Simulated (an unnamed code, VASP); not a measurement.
Two plane-wave programs on KZn3

```
K Zn
1.0
     4.60270    0.00000    0.00000
     0.00000    4.60270    0.00000
     0.00000    0.00000    4.60270
K Zn
1 3
Direct
  0.00000 0.00000 0.00000
  0.00000 0.50000 0.50000
  0.50000 0.00000 0.50000
  0.50000 0.50000 0.00000
```

Alike in both runs: task relaxation of cell and atoms; functional PBE; k mesh 10 × 10 × 10; occupations gaussian, width 0.1 eV; no spin polarisation.

```csv
,VASP,unnamed code
version,VASP 6.6.1,unnamed code
potentials or method,"VASP PAW PBE potentials, release 64 (K_sv, Zn)","scalar-relativistic, plane waves, PAW"
plane-wave cutoff (eV),600,420
valence electrons in the cell,45,45
```

|  | VASP | unnamed code | unnamed code less VASP |
| --- | --- | --- | --- |
| gap on the k mesh at the Fermi level, each at its own relaxed structure (eV) | none | none | - |
| relaxed volume (Å³/atom) | 25.43 | 25.35 | -0.078 |
| relaxed length of the cell vector where the two differ most in proportion (Å) | 4.668 | 4.663 | -0.0048 |

A gap of «none» marks a metal or a gap that the smearing closes.

Time and hardware:

|  | VASP | unnamed code |
| --- | --- | --- |
| wall time | not given | 20 s |
| run on | 1 core | 1 thread |
| processor | AMD EPYC 9R45 (Zen 5) | Intel Xeon 6975P-C (Granite Rapids) |
| launch command | `mpirun -np 1 vasp_std > vasp.out` | `dft run input.yaml --threads 1 --pin off --max-ram 2560MiB --backend cpu --events-out ev --progress --plain --runs-dir out` |

Each run was timed once on a host shared with other jobs, which can slow it. The unnamed code's time covers its whole relaxation, of 4 steps. The unnamed code was a development build.
